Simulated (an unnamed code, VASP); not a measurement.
**TaS2 in VASP and in the unnamed code**

INCAR

```
SYSTEM = TaS2
  PREC = Accurate
  ENCUT = 400
  EDIFF = 1E-6
  ISMEAR = 0
  SIGMA = 0.04
  LREAL = .False.
  LASPH = .True.
  NELM = 120
  ALGO = Normal
  ISIF = 2
  LWAVE = .False.
  LCHARG = .True.
  LDIPOL = .True.
  IDIPOL = 3
  DIPOL = 0.5 0.5 0.375
  GGA = PS
  LELF = .True.
  LVHAR = .True.
  LVACPOTAV = .True.
  NBANDS = 18
  GGA_COMPAT = .False.
  NELMDL = -8
```

The input KPOINTS:

```
Automatic mesh
0
Gamma
  12 12 1
  0 0 0
```

The input POSCAR:

```
TaS2
1.0
    3.2521115893      0.0000000000      0.0000000000
   -1.6260557946      2.8164112523      0.0000000000
    0.0000000000      0.0000000000     24.9200000000
S Ta
2 1
Direct
    0.6666666667      0.3333333333      0.3122047147
    0.6666666667      0.3333333333      0.4384548066
    0.3333333333      0.6666666667      0.3754987259
```

Input for the unnamed code:

```yaml
crystal:
  lattice:
    - [3.2521115893, 0.0, 0.0]
    - [-1.6260557946, 2.8164112523, 0.0]
    - [0.0, 0.0, 24.92]
  atoms:
    - { symbol: S, position: [0.6666666667, 0.3333333333, 0.3122047147] }
    - { symbol: Ta, position: [0.3333333333, 0.6666666667, 0.3754987259] }
    - { symbol: S, position: [0.6666666667, 0.3333333333, 0.4384548066] }
basis:
  ecutwfc: 420
kpoints:
  mp_grid: { grid: [12, 12, 1] }
hamiltonian:
  xc: pbesol
  pseudopotentials: { kind: paw, paw: { folder: soft_1 } }
scf:
  occupations: { method: gaussian, width: 0.04 }
  n_extra_bands: 7
  max_iter: 160
output:
  forces: true
  eigenvalues: true
efield:
  axis: 3
  dipole_correction: true
```

Alike in both runs: task single point; functional PBEsol; k mesh 12 × 12 × 1; occupations gaussian, width 0.04 eV; no spin polarisation.

```csv
,VASP,unnamed code
version,VASP 6.6.1,unnamed code
potentials or method,"VASP PAW PBE potentials, release 64 (S, Ta_pv), cutoff 400 eV","scalar-relativistic, plane waves, PAW"
valence electrons in the cell,23,25
```

```tsv
	VASP	unnamed code	unnamed code less VASP
gap on the k mesh at the Fermi level (eV)	none	none	-
rms of the force components (eV/Å)	0.043	0.044	+0.0013
```

VASP's potentials were made for PBE, not for PBEsol, and the unnamed code warns of the same on its side. A gap of «none» marks a metal or a gap that the smearing closes. The functional is the same, so the differences come from potentials, cutoffs and numerics. VASP's potentials hold 23 valence electrons a cell and the unnamed code's 25, so a difference there can come from the potentials and not from the codes.

Neither program's run includes spin-orbit coupling.

How long it took:

|  | VASP | unnamed code |
| --- | --- | --- |
| wall time | not given | 8.3 s |
| run on | 1 core | 2 threads |
| processor | Intel Xeon Platinum 8259CL (Skylake/Cascade Lake) | Intel Xeon Platinum 8259CL (Skylake/Cascade Lake) |
| launch command | `mpirun -np 1 vasp_std > vasp.out` | `dft run input.yaml --threads 2 --pin off --max-ram 5120MiB --backend cpu --events-out ev --progress --plain --runs-dir out` |

Each run was timed once on a host shared with other jobs, which can slow it. A run may also have computed things that aren't shown. The unnamed code was a development build.
